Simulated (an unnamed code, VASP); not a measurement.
## HgTe: VASP beside the unnamed code

File INCAR:

```
SYSTEM = HgTe
ALGO     = Normal         ! electronic algorithm
EDIFF    = 1E-6           ! SCF threshold, eV
ENCUT    = 520            ! plane-wave cutoff, eV
GGA      = RP             ! functional
ISIF     = 2              ! what is computed and relaxed
ISMEAR   = -1             ! smearing method
LASPH    = .TRUE.         ! aspherical terms in the spheres
LCHARG   = .FALSE.        ! write CHGCAR
LREAL    = .FALSE.        ! projectors in reciprocal space
LWAVE    = .FALSE.        ! write WAVECAR
NBANDS   = 16             ! bands
NELM     = 80             ! most SCF steps
PREC     = Accurate       ! precision mode
SIGMA    = 0.05           ! smearing width, eV
```

File KPOINTS:

```
k-points
0
G
  4 4 4
  0 0 0
```

File POSCAR:

```
HgTe
1.0
    0.0000000000      3.2145000000      3.2145000000
    3.2145000000      0.0000000000      3.2145000000
    3.2145000000      3.2145000000      0.0000000000
Hg Te
1 1
Direct
    0.0000000000      0.0000000000      0.0000000000
    0.7500000000      0.7500000000      0.7500000000
```

The input input.yaml:

```yaml
crystal:
  lattice:
    - [0.0, 3.2145, 3.2145]
    - [3.2145, 0.0, 3.2145]
    - [3.2145, 3.2145, 0.0]
  atoms:
    - { symbol: Hg, position: [0.0, 0.0, 0.0] }
    - { symbol: Te, position: [0.75, 0.75, 0.75] }
hamiltonian:
  xc: rpbe
  pseudopotentials: { kind: paw }
kpoints:
  mp_grid: { grid: [4, 4, 4] }
  band_path:
    path:
      - [[0.0, 0.0, 0.0], [0.5, 0.0, 0.5], [0.5, 0.25, 0.75], [0.375, 0.375, 0.75], [0.0, 0.0, 0.0], [0.5, 0.5, 0.5], [0.625, 0.25, 0.625], [0.5, 0.25, 0.75], [0.5, 0.5, 0.5], [0.375, 0.375, 0.75]]
      - [[0.625, 0.25, 0.625], [0.5, 0.0, 0.5]]
    npoints: 14
scf:
  occupations: { method: fermi_dirac, width: 0.05 }
  n_extra_bands: 6
output:
  forces: true
  stress: true
  eigenvalues: true
  fatbands: false
```

Alike in both runs: functional RPBE; k mesh 4 × 4 × 4; occupations fermi-dirac, width 0.05 eV; no spin polarisation.

|  | VASP | unnamed code |
| --- | --- | --- |
| version | VASP 6.6.1 | unnamed code |
| potentials or method | VASP PAW PBE potentials, release 64 (Hg, Te) | unnamed-code PAW |
| plane-wave cutoff (eV) | 520 | 420 |
| valence electrons in the cell | 18 | 36 |
| task | single point | band structure |

```csv
,VASP,unnamed code,unnamed code less VASP
gap on the k mesh at the Fermi level (eV),none,none,-
pressure (GPa),6.8,6.7,-0.06
```

VASP's potentials were made for PBE, not for RPBE. A gap of «none» marks a metal or a gap that the smearing closes. VASP's potentials hold 18 valence electrons a cell and the unnamed code's 36, so a difference there can come from the potentials and not from the codes.

The k mesh is coarse, so the values compare programs but aren't converged. Neither program's run includes spin-orbit coupling.

Cost of the runs:

- unnamed code: 5.5 s of wall time on 2 threads of an Arm Neoverse V2, started by `dft run input.yaml --threads 2 --pin off --max-ram 5632MiB --backend cpu --events-out ev --progress --plain --runs-dir out`.

Each run was timed once on a shared host, so it is rough. A run may also have computed things that aren't shown. The unnamed code was a development build.
